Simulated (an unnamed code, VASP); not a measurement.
# One calculation of Ca2Zr2N, two programs

```
CELL_PARAMETERS angstrom
4.00786 0.00000 0.00000
-2.00393 3.47091 0.00000
0.00000 0.00000 6.58856
ATOMIC_POSITIONS crystal
Ca 0.33333 0.66667 0.63690
Ca 0.66667 0.33333 0.36310
Zr 0.33333 0.66667 0.24050
Zr 0.66667 0.33333 0.75950
N 0.00000 0.00000 0.00000
```

Change from the starting cell: species swapped into the CaCd2P2 type (P-3m1, No. 164).

Alike in both runs: task relaxation of cell and atoms; functional PBE; k mesh 6 × 6 × 4; occupations gaussian, width 0.1 eV; no spin polarisation.

```csv
,VASP,unnamed code
version,VASP 6.6.1,unnamed code
potentials or method,"VASP PAW PBE potentials, release 64 (Ca_sv, Zr_sv, N), cutoff 600 eV","scalar-relativistic, plane waves, PAW"
valence electrons in the cell,49,49
```

The unnamed code gave:

| Property | Result |
| --- | --- |
| gap on the k mesh at the Fermi level, each at its own relaxed structure (eV) | none |
| relaxed volume (Å³/atom) | 23.80 |
| relaxed cell length with the largest relative difference (Å) | 11.630 |

Q: What did VASP give for the same quantities?

A: gap on the k mesh at the Fermi level, each at its own relaxed structure (eV): none; relaxed volume (Å³/atom): 22.90; relaxed cell length with the largest relative difference (Å): 11.060.

A gap of «none» marks a metal or a gap that the smearing closes. One of these differences is far larger than is usual between the two programs; its cause wasn't traced.

Noted on VASP's run: the volume moved by over 15 %.

Cost of the runs:

- unnamed code: 118 s of wall time on 1 thread of an Arm Neoverse V1, started by `dft run input.yaml --threads 1 --pin off --max-ram 2560MiB --backend cpu --events-out ev --progress --plain --runs-dir out`.

Each run was timed once on a host shared with other jobs, which can slow it. The unnamed code's time covers its whole relaxation, of 26 steps. The unnamed code was a development build. These times show the scale of the cost.
